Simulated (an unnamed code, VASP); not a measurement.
# One calculation of Gd, two programs

```
CELL_PARAMETERS angstrom
3.65157 0.00000 0.00000
-1.82578 3.16235 0.00000
0.00000 0.00000 5.85285
ATOMIC_POSITIONS crystal
Gd 0.33333 0.66667 0.75000
Gd 0.66667 0.33333 0.25000
```

Alike in both runs: functional PBE; k mesh 15 × 15 × 8; occupations gaussian, width 0.1 eV; collinear spin; Hubbard terms Gd f U = 6.0 eV.

The unnamed code relaxed the structure, and its values are those at the end. VASP's run is a single point on that final structure, the one shown.

|  | VASP | unnamed code |
| --- | --- | --- |
| version | VASP 6.6.1 | unnamed code |
| potentials or method | VASP PAW PBE potentials, release 64 (Gd) | scalar-relativistic, plane waves, PAW |
| plane-wave cutoff (eV) | 520 | 420 |
| valence electrons in the cell | 36 | 36 |

```tsv
	VASP	unnamed code	unnamed code less VASP
gap on the k mesh at the Fermi level (eV)	none	none	-
pressure (GPa)	0.0	0.0	-0.05
net moment per atom (μB)	7.80	7.80	+0.007
size of the moment on the site where the two differ most (μB)	7.11	7.50	+0.384
```

Site moments also hang on the region over which each program counts them. The programs project onto different local orbitals, so the same U acts differently, and such runs can settle in different states. A gap of «none» marks a metal or a gap that the smearing closes. The unnamed code's warnings: filled band counts differ across k points.

Spin-orbit coupling is off throughout.

Cost of the runs:

|  | unnamed code | VASP |
| --- | --- | --- |
| wall time | 51 s | not given |
| run on | 2 threads | 1 core |
| processor | Intel Xeon Platinum 8375C (Ice Lake) | Intel Xeon 8259CL |
| launch command | `dft run input.yaml --threads 2 --pin off --max-ram 5632MiB --backend cpu --events-out ev --progress --plain --runs-dir out` | `mpirun -np 1 vasp_std > vasp.out` |

Each time is that of a single run on a shared host, so it is rough. The unnamed code's time covers its whole relaxation, of 4 steps. The unnamed code was a development build. These times show the scale of the cost.
